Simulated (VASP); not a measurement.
# Al3GaN4 (I4/mmm) in VASP: notebook, part 2 of 2

VASP 6.6.1. Earlier steps stand in the parts before.

## (5) Relaxation of cell and atoms, PBE

This run uses another cell than the first one, of 13.32 Å³/atom, 1.519 times its volume.

Input file INCAR:

```
PREC = Accurate
ENCUT = 600
EDIFF = 1E-6
ISMEAR = 0
SIGMA = 0.1
LREAL = F
LASPH = T
NELM = 80
ALGO = Normal
ISIF = 3
LWAVE = F
LCHARG = F
GGA = PE
IBRION = 2
NSW = 90
EDIFFG = -0.04
```

Input file KPOINTS:

```
Automatic mesh
0
Gamma
  6 6 6
```

Input file POSCAR:

```
Al3GaN4
1.0
   -2.3703821800      2.3703821800      4.7407643700
    2.3703821800     -2.3703821800      4.7407643700
    2.3703821800      2.3703821800     -4.7407643700
Al Ga N
3 1 4
Direct
    0.0000000000      0.0000000000      0.0000000000
    0.2500000000      0.7500000000      0.5000000000
    0.7500000000      0.2500000000      0.5000000000
    0.5000000000      0.5000000000      0.0000000000
    0.7500000000      0.7500000000      0.0000000000
    0.2500000000      0.2500000000      0.0000000000
    0.5000000000      0.0000000000      0.5000000000
    0.0000000000      0.5000000000      0.5000000000
```

On the command line:

```console
> cat potpaw_PBE.64/Al/POTCAR potpaw_PBE.64/Ga_d/POTCAR potpaw_PBE.64/N/POTCAR > POTCAR
> mpirun -np 1 vasp_std > vasp.out
```

It took 13 min on 1 thread of AMD EPYC 7R43 (Zen 3), shared host; peak memory 0.35 GiB.

It converged, with:

```yaml
Free_energy: -54.6774 eV
Relaxed_volume: 8.77 Å³/atom
Relaxed_cell: a = 5.053 Å, b = 5.053 Å, c = 5.053 Å, α = 131.83°, β = 131.83°, γ = 70.49°
Space_group_after_relaxing_to_0.05_Å: I4/mmm (No. 139)
Energy_gained_by_relaxing: 851.4 meV/atom
Ionic_steps: 8
Pressure_after_relaxing: 0.0 GPa
Band_gap_on_the_k_mesh: 2.27 eV, indirect (least direct gap 2.86 eV)
```

Stress tensor (GPa, compression positive):
```
-0.11  0.00  0.00
 0.00 -0.11  0.00
 0.00  0.00  0.10
```

Step by step:
| step | energy change (eV) | largest force (eV/Å) | pressure (GPa) | volume (Å³) |
| --- | --- | --- | --- | --- |
| 1 | 0.0000 | 0.4099 | -40.65 | 106.55 |
| 2 | -6.0071 | 0.7897 | 35.94 | 62.47 |
| 3 | -6.7849 | 0.6612 | -0.11 | 70.22 |
| 4 | -6.7814 | 0.6703 | 2.17 | 69.60 |
| 5 | -6.8066 | 0.1401 | -1.95 | 70.74 |
| 6 | -6.8068 | 0.1867 | -1.61 | 70.64 |
| 7 | -6.8109 | 0.0644 | 0.52 | 70.02 |
| 8 | -6.8113 | 0.0014 | -0.04 | 70.17 |

Final structure:
```
CELL_PARAMETERS angstrom
-2.06186 2.06186 4.12632
2.06186 -2.06186 4.12632
2.06186 2.06186 -4.12632
ATOMIC_POSITIONS crystal
Al 0.00000 0.00000 0.00000
Al 0.25000 0.75000 0.50000
Al 0.75000 0.25000 0.50000
Ga 0.50000 0.50000 0.00000
N 0.75642 0.75642 0.00000
N 0.24358 0.24358 0.00000
N 0.50000 0.00000 0.50000
N 0.00000 0.50000 0.50000
```

Levels at points of the mesh, in eV from the valence-band top:
```
           k point  band 18  band 19  band 20  band 21  band 22  band 23  band 24  band 25
(0.00, 0.00, 0.00)    -2.78    -0.10    -0.10    -0.10     2.77     4.59     5.95     7.12
(0.50, 0.00, 0.00)    -2.32    -2.16    -1.18    -0.76     6.29     7.09     7.88     7.90
(0.50, 0.50, 0.00)    -1.00    -0.93    -0.51     0.00     5.58     5.61     7.63     7.68
(0.50, 0.50, 0.50)    -1.68    -1.68    -1.53    -1.53     2.27     4.00     6.03     6.03
```

Caveat: the volume moved by over 15 % at a fixed basis, so the end points are rough. A k mesh can miss the band edges.

## (6) Single point, PBE, collinear spin, ferromagnetic start

This run uses another cell than the first one, of 13.32 Å³/atom, 1.519 times its volume.

Input file INCAR:

```
ALGO = Normal
EDIFF = 1E-6
ENCUT = 520
GGA = PE
ISIF = 2
ISMEAR = 0
ISPIN = 2
LASPH = True
LCHARG = False
LORBIT = 11
LREAL = False
LWAVE = False
MAGMOM = 0 0 0 0 1 1 1 1
NBANDS = 35
NELM = 150
PREC = Accurate
SIGMA = 0.1
```

Input file KPOINTS:

```
k-points
0
Gamma
  6 6 6
```

POSCAR is that of step 5.

Potentials or basis: VASP PAW PBE potentials, release 64 (Al, Ga_d, N).

On the command line:

```console
> cat potpaw_PBE.64/Al/POTCAR potpaw_PBE.64/Ga_d/POTCAR potpaw_PBE.64/N/POTCAR > POTCAR
> mpirun -np 1 vasp_std > vasp.out
```

OUTCAR:

```text
EDIFF = 1E-6
   ENCUT = 520
   GGA = PE
   ISIF = 2
   ISMEAR = 0
   ISPIN = 2
   LASPH = True
   LORBIT = 11
   LREAL = False
   NELM = 150
   PREC = Accurate

 ion  position               nearest neighbor table
   1  0.000  0.000  0.000-   7 2.37   8 2.37   8 2.37   7 2.37   5 2.37   6 2.37   2 3.35   3 3.35
                             2 3.35   3 3.35   3 3.35   3 3.35   2 3.35   2 3.35
   2  0.250  0.750  0.500-   5 2.37   6 2.37   6 2.37   5 2.37   7 2.37   8 2.37   3 3.35   3 3.35
                             3 3.35   3 3.35   1 3.35   1 3.35   1 3.35   1 3.35
   3  0.750  0.250  0.500-   5 2.37   6 2.37   5 2.37   6 2.37   7 2.37   8 2.37   2 3.35   2 3.35
                             2 3.35   2 3.35   1 3.35   1 3.35   1 3.35   1 3.35
   4  0.500  0.500  0.000-
   5  0.750  0.750  0.000-   2 2.37   3 2.37   3 2.37   2 2.37   1 2.37
   6  0.250  0.250  0.000-   2 2.37   3 2.37   2 2.37   3 2.37   1 2.37
   7  0.500  0.000  0.500-   1 2.37   1 2.37   3 2.37   2 2.37
   8  0.000  0.500  0.500-   1 2.37   1 2.37   3 2.37   2 2.37

  LATTYP: Found a body centered tetragonal cell.
 ALAT       =     4.7407643600
[... 1964 lines left out ...]
  external PRESSURE =    -405.5336711 kB  Pullay stress =       0.0000000 kB

 VOLUME and BASIS-vectors are now :
 -----------------------------------------------------------------------------
  energy-cutoff  :      520.00
  volume of cell :      106.55
      direct lattice vectors                 reciprocal lattice vectors
    -2.370382180  2.370382180  4.740764370     0.000000000  0.210936449  0.105468224
     2.370382180 -2.370382180  4.740764370     0.210936449  0.000000000  0.105468224
     2.370382180  2.370382180 -4.740764370     0.210936449  0.210936449  0.000000000

 POSITION                                       TOTAL-FORCE (eV/Angst)
 -----------------------------------------------------------------------------------
      0.00000      0.00000      0.00000        -0.000000     -0.000000     -0.000000
      2.37038      0.00000      2.37038        -0.000000     -0.000000     -0.000000
      0.00000      2.37038      2.37038        -0.000000     -0.000000     -0.000000
      0.00000      0.00000      4.74076        -0.000000     -0.000000     -0.000000
      0.00000      0.00000      7.11115         0.000000      0.000000      0.410349
      0.00000      0.00000      2.37038         0.000000      0.000000     -0.410349
      0.00000      2.37038      0.00000        -0.000000     -0.000000     -0.000000
      2.37038      0.00000      0.00000        -0.000000     -0.000000     -0.000000
 -----------------------------------------------------------------------------------
    total drift:                                0.000000      0.000000      0.000000

  FREE ENERGIE OF THE ION-ELECTRON SYSTEM (eV)
  ---------------------------------------------------
  free  energy   TOTEN  =       -47.8595616973 eV

  energy  without entropy=      -47.8568798861  energy(sigma->0) =      -47.85822079

 total charge

# of ion       s       p       d       tot
------------------------------------------
    1        0.317   0.230   0.000   0.548
    2        0.313   0.231   0.000   0.543
    3        0.313   0.231   0.000   0.543
    4        0.749   0.473  10.032  11.255
    5        1.251   2.283   0.000   3.534
    6        1.251   2.283   0.000   3.534
    7        1.257   2.272   0.000   3.529
    8        1.257   2.272   0.000   3.529
--------------------------------------------------
tot          6.709  10.274  10.032  27.015

 magnetization (x)

# of ion       s       p       d       tot
------------------------------------------
    1        0.000   0.000   0.000   0.000
    2        0.000   0.000   0.000   0.000
    3        0.000   0.000   0.000   0.000
    4        0.000   0.000  -0.000   0.000
    5       -0.000   0.000   0.000  -0.000
    6       -0.000   0.000   0.000  -0.000
    7        0.000   0.000   0.000   0.000
    8        0.000   0.000   0.000   0.000
--------------------------------------------------
tot          0.000   0.000  -0.000   0.000
```

OSZICAR:

```text
N       E                     dE             d eps       ncg     rms          rms(c)
DAV:   1     0.297330847840E+03    0.29733E+03   -0.17730E+04  4572   0.136E+03
DAV:   2    -0.158796844524E+01   -0.29892E+03   -0.26927E+03  4742   0.391E+02
DAV:   3    -0.504440922780E+02   -0.48856E+02   -0.47178E+02  4993   0.116E+02
DAV:   4    -0.528894426759E+02   -0.24454E+01   -0.24206E+01  5445   0.284E+01
DAV:   5    -0.529565787029E+02   -0.67136E-01   -0.66955E-01  5295   0.457E+00    0.156E+01
DAV:   6    -0.480387764861E+02    0.49178E+01   -0.20321E+01  6072   0.330E+01    0.513E+00
DAV:   7    -0.479440822694E+02    0.94694E-01   -0.16239E+00  4929   0.780E+00    0.317E+00
DAV:   8    -0.478784272858E+02    0.65655E-01   -0.52570E-01  5136   0.383E+00    0.164E+00
DAV:   9    -0.478596263302E+02    0.18801E-01   -0.63314E-02  5815   0.162E+00    0.626E-01
DAV:  10    -0.478590550024E+02    0.57133E-03   -0.12338E-02  5368   0.536E-01    0.290E-01
DAV:  11    -0.478593646428E+02   -0.30964E-03   -0.64724E-04  5676   0.191E-01    0.107E-01
DAV:  12    -0.478595462912E+02   -0.18165E-03   -0.19196E-04  5741   0.105E-01    0.352E-02
DAV:  13    -0.478595609905E+02   -0.14699E-04   -0.42219E-05  5789   0.369E-02    0.125E-02
DAV:  14    -0.478595616973E+02   -0.70676E-06   -0.26781E-06  4972   0.952E-03
   1 F= -.47859562E+02 E0= -.47858221E+02  d E =-.268181E-02  mag=     0.0000
```

Wall time 6.2 min (1 thread of AMD EPYC 7R43 (Zen 3), shared host); peak memory 0.45 GiB.

What came out:

```yaml
Free_energy: -47.8596 eV
Pressure: -40.6 GPa
Largest_force: 0.410 eV/Å
Band_gap_on_the_k_mesh: zero (filled and empty bands overlap)
Net_moment: 0.00 μB per cell
Valence_electrons_inside_the_program's_atomic_spheres: Al 0.55, 0.54; Ga 11.26; N 3.53
```

Forces on the atoms (eV/Å):
```
Al   0.000  0.000  0.000
Al   0.000  0.000  0.000
Al   0.000  0.000  0.000
Ga   0.000  0.000  0.000
N    0.000  0.000  0.410
N    0.000  0.000 -0.410
N    0.000  0.000  0.000
N    0.000  0.000  0.000
```

Levels at points of the mesh, in eV from the Fermi level:
Spin up:
```tsv
k point	band 17	band 18	band 19	band 20	band 21	band 22	band 23	band 24	band 25	band 26
(0.00, 0.00, 0.00)	-1.86	-1.86	-0.28	-0.12	-0.12	-0.12	0.53	3.47	3.86	6.04
(0.50, 0.00, 0.00)	-1.61	-1.61	-1.52	-0.72	-0.54	3.12	3.87	4.04	4.14	6.18
(0.50, 0.50, 0.00)	-0.57	-0.54	-0.52	-0.29	-0.11	3.46	3.47	4.48	5.11	5.18
(0.50, 0.50, 0.50)	-1.84	-1.09	-1.09	-1.05	-1.05	-0.26	0.80	2.94	3.18	6.05
```
Spin down:
| k point | band 17 | band 18 | band 19 | band 20 | band 21 | band 22 | band 23 | band 24 | band 25 | band 26 |
| --- | --- | --- | --- | --- | --- | --- | --- | --- | --- | --- |
| (0.00, 0.00, 0.00) | -1.86 | -1.86 | -0.28 | -0.12 | -0.12 | -0.12 | 0.53 | 3.47 | 3.86 | 6.04 |
| (0.50, 0.00, 0.00) | -1.61 | -1.61 | -1.52 | -0.72 | -0.54 | 3.12 | 3.87 | 4.04 | 4.14 | 6.18 |
| (0.50, 0.50, 0.00) | -0.57 | -0.54 | -0.52 | -0.29 | -0.11 | 3.46 | 3.47 | 4.48 | 5.11 | 5.18 |
| (0.50, 0.50, 0.50) | -1.84 | -1.09 | -1.09 | -1.05 | -1.05 | -0.26 | 0.80 | 2.94 | 3.18 | 6.05 |

## (7) Overview

```tsv
task	spin	cell	k mesh	cutoff (eV)	smearing	gap on the mesh (eV)	pressure (GPa)	largest force (eV/Å)
single point	off	a = 5.053 Å, angles 131.9, 131.9, 70.5°, 8 atoms	6 × 6 × 6	520	gaussian 0.1 eV	2.27	0.0	0.03
single point	off	a = 5.806 Å, angles 131.8, 131.8, 70.5°, 8 atoms	6 × 6 × 6	520	gaussian 0.1 eV	none	-40.5	0.41
single point	off	a = 5.053 Å, angles 131.9, 131.9, 70.5°, 8 atoms	10 × 10 × 10	520	gaussian 0.02 eV	2.27	0.0	0.03
relaxation of cell and atoms	off	relaxed from a = 5.806 Å, angles 131.8, 131.8, 70.5°, 8 atoms	6 × 6 × 6	600	gaussian 0.1 eV	2.27	0.0	-
single point	collinear, ferromagnetic start	a = 5.806 Å, angles 131.8, 131.8, 70.5°, 8 atoms	6 × 6 × 6	520	gaussian 0.1 eV	none	-40.6	0.41
```

Alike in all rows: level PBE; potentials or basis VASP PAW PBE potentials, release 64 (Al, Ga_d, N).

Caveats: the volume moved by over 15 % at a fixed basis, so the end points are rough (some runs).

Total energies depend on the potentials used, so only differences within one code and one set of settings carry meaning.
